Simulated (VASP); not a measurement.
AlGaAs2, 16 atoms in the cell. The structure is orthorhombic, space group Ima2 (No. 46). The conventional cell has a = 8.001 Å, b = 8.001 Å, c = 11.315 Å, α = 90.00°, β = 90.00°, γ = 90.00°. Within 3.2 Å of Al (site symmetry 2) lie 4 As at 2.45 Å. Al (site symmetry m) has 4 As at 2.45 Å within 3.2 Å. Within 3.2 Å of Ga (site symmetry m) lie 4 As at 2.45 Å. Ga (site symmetry 2) has 4 As at 2.45 Å within 3.2 Å. As (site symmetry 1) has 2 Ga at 2.45 Å and 2 Al at 2.45 Å within 3.2 Å. As (site symmetry m) has 1 Al at 2.45 Å and 3 Ga at 2.45 Å within 3.2 Å. As (site symmetry m) has 3 Al at 2.45 Å and 1 Ga at 2.45 Å within 3.2 Å. 

```yaml
Program: VASP 6.6.1
Task: single point
Functional: PBEsol
Potentials_or_basis: VASP PAW PBE potentials, release 64 (Al, Ga_d, As)
Cutoff: 500 eV
k_mesh: 4 × 4 × 4
Occupations: gaussian, width 0.1 eV
Spin: no spin polarisation
Dipole_correction: no
Further_INCAR_settings: ALGO = Normal; EDIFF = 1e-06; NBANDS = 66
```

Potentials or basis: VASP PAW PBE potentials, release 64 (Al, Ga_d, As).

The run is started by

```console
$ cat potpaw_PBE.64/Al/POTCAR potpaw_PBE.64/Ga_d/POTCAR potpaw_PBE.64/As/POTCAR > POTCAR
$ mpirun -np 1 vasp_std > vasp.out
```

Hardware: 1 thread of Oxide Virtual Turin-like Processor, on a shared host.

How long does it take, and how much memory?

Run time: 21 min on 1 thread of Oxide Virtual Turin-like Processor (shared host), peak memory 0.66 GiB. Counts: scf iterations 15, k points 18.
